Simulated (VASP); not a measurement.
A run of VASP 6.6.1 is set up as follows.

INCAR

```
SYSTEM = YZr7O16
PREC = Accurate
ENCUT = 520
EDIFF = 1E-7
ISMEAR = 0
SIGMA = 0.01
LREAL = .FALSE.
LASPH = .TRUE.
NELM = 120
ALGO = Normal
ISIF = 2
LWAVE = .FALSE.
LCHARG = .FALSE.
GGA = PE
IBRION = 2
NSW = 65
EDIFFG = -0.025
NELECT = 190.0
GGA_COMPAT = .FALSE.
NELMIN = 4
KPAR = 2
NCORE = 2
```

The input KPOINTS:

```
Automatic mesh
0
G
  2 2 2
  0 0 0
```

Contents of POSCAR:

```
YZr7O16
1.0
   -5.1158283576     -5.1158283576      0.0000000000
   -5.1158283576      0.0000000000     -5.1158283576
    0.0000000000     -5.1158283576     -5.1158283576
Y Zr O
1 7 16
Direct
    0.5011721626      0.4900753439      0.0034627085
    1.0017536966      0.4955479198      0.0002733188
    0.4985561428      0.9987862297     -0.0001449536
    0.9977688834      0.9948651787      0.0040591163
    0.5027312071      0.4993644373      0.4992518236
    1.0015783822      0.4957632471      0.5030970475
    0.4986723518      0.9987927641      0.5031826823
    1.0000330414      0.9973141850      0.5015750588
    0.3878248230      0.3799367903      0.3895591283
    0.8454109425      0.3571385056      0.3977696045
    0.3596534467      0.8421551088      0.3999807458
    0.8963563129      0.8959886749      0.3467724663
    0.3847138727      0.3850939360      0.8425834105
    0.8838741334      0.3339395256      0.8930042000
    0.3462730779      0.8820615785      0.8860125341
    0.8982897031      0.8944579125      0.8612004670
    0.1459986266      0.1420071554      0.1278733285
    0.5941101471      0.1035816333      0.1506792571
    0.1030186243      0.5940596090      0.1506717930
    0.6498809826      0.6432278987      0.1011427113
    0.1451073451      0.1432885161      0.5838550802
    0.6263496789      0.0805240958      0.6472949441
    0.0822392062      0.6240095670      0.6466686712
    0.6486274893      0.6459484143      0.6065466664
```

Potentials or basis: VASP PAW PBE potentials, release 64 (Y_sv, Zr_sv, O).

Run with:

```bash
$ cat potpaw_PBE.64/Y_sv/POTCAR potpaw_PBE.64/Zr_sv/POTCAR potpaw_PBE.64/O/POTCAR > POTCAR
$ mpirun -np 4 vasp_std > vasp.out
```

(1) Predict the energy gained by relaxing.

Answers

(1) 13.1 meV/atom.

Caveat: the k points lie up to 0.53 Å⁻¹ apart, too coarse for converged energies and pressures of a metal; the cell carries a net charge on a neutralising background, which shifts energy and pressure.

Time and hardware: the PBE relaxation behind this (24 atoms in its input) took 74 min (wall time) on 4 MPI ranks of Intel Xeon Platinum 8259CL (Skylake/Cascade Lake). The host was shared with other jobs.
